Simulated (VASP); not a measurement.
A run of VASP 6.6.1 is set up as follows.

INCAR

```
SYSTEM = Ta
  PREC = Accurate
  ENCUT = 520
  EDIFF = 1E-8
  ISMEAR = -1
  SIGMA = 0.03
  LREAL = .False.
  LASPH = .True.
  NELM = 100
  ALGO = Normal
  ISIF = 2
  LWAVE = .False.
  LCHARG = .False.
  GGA = PE
  LEFG = .True.
  NBANDS = 18
```

Contents of KPOINTS:

```
regular mesh
0
Gamma
  9 9 9
  0 0 0
```

File POSCAR:

```
Ta
1.0
    0.0000000000      3.1033627078      3.1033627078
    3.1033627078      0.0000000000      3.1033627078
    3.1033627078      3.1033627078      0.0000000000
Ta
2
Direct
    0.0000000000      0.0000000000      0.0000000000
    0.2500000000      0.2500000000      0.2500000000
```

Potentials or basis: VASP PAW PBE potentials, release 64 (Ta_pv).

Command:

```sh
$ cat potpaw_PBE.64/Ta_pv/POTCAR > POTCAR
$ mpirun -np 1 vasp_std > vasp.out
```

Question: Estimate the pressure.

Answer: -3.2 GPa.

Question: Estimate the band gap on the k mesh.

Answer: Zero (bands 11 and 12 overlap by 0.67 eV).

Caveat: the cell stands under tension; spin-orbit coupling is left out, which moves the levels of the heavy elements.

The VASP run behind this (2 atoms in its input) took 98 s of wall time on one MPI rank of AMD EPYC 7R13. The host was shared, so the time is rough.
